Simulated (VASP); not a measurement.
A run of VASP 6.6.1 is set up as follows.

INCAR

```
ALGO = Normal
EDIFF = 1E-6
ENCUT = 400
GGA = PS
GGA_COMPAT = F
ISIF = 2
ISMEAR = -1
ISYM = 0
LASPH = T
LCHARG = F
LREAL = Auto
LWAVE = F
NBANDS = 164
NELECT = 250.0
NELM = 120
PREC = Accurate
SIGMA = 0.05
```

File KPOINTS:

```
Automatic mesh
0
Gamma
  1 1 1
  0.25 0.25 0.25
```

Contents of POSCAR:

```
Al32P31H
1.0
   10.9400000000      0.0000000000      0.0000000000
    0.0000000000     10.9400000000      0.0000000000
    0.0000000000      0.0000000000     10.9400000000
Al P H
32 31 1
Direct
    0.9985230000      0.0010500000      0.0013540000
    0.9973580000      0.9983450000      0.4992780000
    0.9973010000      0.4991050000      0.9986010000
    0.0020930000      0.4967610000      0.4970520000
    0.4985430000      0.0025800000      0.0028970000
    0.5014780000      0.9993780000      0.5000390000
    0.5015110000      0.4996720000      0.9997780000
    0.4686980000      0.4701670000      0.4704480000
    0.2488350000      0.2498210000      0.0000020000
    0.2468270000      0.2451640000      0.4986370000
    0.2472090000      0.7509300000      0.0040780000
    0.2439040000      0.7480770000      0.5011260000
    0.7486950000      0.2535780000      0.9964650000
    0.7494450000      0.2471710000      0.5011650000
    0.7497630000      0.7492090000      0.0028790000
    0.7573610000      0.7415910000      0.5088140000
    0.2488960000      0.9997170000      0.2500810000
    0.2471620000      0.0036800000      0.7514150000
    0.2468110000      0.4981930000      0.2455910000
    0.2439700000      0.5007520000      0.7484120000
    0.7487330000      0.9960030000      0.2540390000
    0.7498530000      0.0025060000      0.7495440000
    0.7495680000      0.5008030000      0.2475070000
    0.7573730000      0.5082690000      0.7421360000
    0.9982350000      0.2484760000      0.2487900000
    0.9979510000      0.2507950000      0.7508250000
    0.9979980000      0.7505950000      0.2510700000
    0.0019690000      0.7526980000      0.7529300000
    0.4985660000      0.2471790000      0.2475170000
    0.5013970000      0.2498720000      0.7502470000
    0.5013920000      0.7499110000      0.2502520000
    0.4718540000      0.7774830000      0.7777860000
    0.1247570000      0.1249150000      0.1252180000
    0.1208720000      0.1244670000      0.6247820000
    0.1208800000      0.6243380000      0.1248850000
    0.1205690000      0.6247290000      0.6251100000
    0.6267940000      0.1249930000      0.1254420000
    0.6238020000      0.1247260000      0.6253140000
    0.6238110000      0.6249380000      0.1251140000
    0.3758210000      0.3748080000      0.1235100000
    0.3704470000      0.3720970000      0.6279710000
    0.3756540000      0.8748290000      0.1267270000
    0.3706270000      0.8765970000      0.6218300000
    0.8735010000      0.3747980000      0.1244360000
    0.8746180000      0.3754840000      0.6218200000
    0.8737570000      0.8752720000      0.1261760000
    0.8745150000      0.8743230000      0.6288030000
    0.3758440000      0.1231760000      0.3751530000
    0.3756190000      0.1264290000      0.8751870000
    0.3703460000      0.6276500000      0.3724190000
    0.3707400000      0.6214490000      0.8768920000
    0.8734470000      0.1241490000      0.3751400000
    0.8737890000      0.1258600000      0.8755960000
    0.8746930000      0.6215260000      0.3757900000
    0.8744540000      0.6285660000      0.8746050000
    0.1260930000      0.3723110000      0.3727550000
    0.1237850000      0.3749150000      0.8751950000
    0.1238360000      0.8749080000      0.3751890000
    0.1261040000      0.8771260000      0.8775810000
    0.6272340000      0.3729250000      0.3732250000
    0.6260120000      0.3839640000      0.8658640000
    0.6259690000      0.8654250000      0.3844200000
    0.6275520000      0.8776550000      0.8779630000
    0.6978580000      0.6247910000      0.6250360000
```

Potentials or basis: VASP PAW PBE potentials, release 64 (Al, P, H).

The run is started by

```sh
$ cat potpaw_PBE.64/Al/POTCAR potpaw_PBE.64/P/POTCAR potpaw_PBE.64/H/POTCAR > POTCAR
$ mpirun -np 1 vasp_std > vasp.out
```

(1) Predict the largest force.

## Answers

(1) 0.062 eV/Å.

Caveat: the cell carries a net charge on a neutralising background, which shifts energy and pressure; the PAW data sets were made with another functional, which shifts forces and pressure a little.

The PBEsol single point behind this (64 atoms in its input) took 15 min on one MPI rank of AMD EPYC 7R43 (Zen 3). The host was shared with other jobs, which can slow a run.
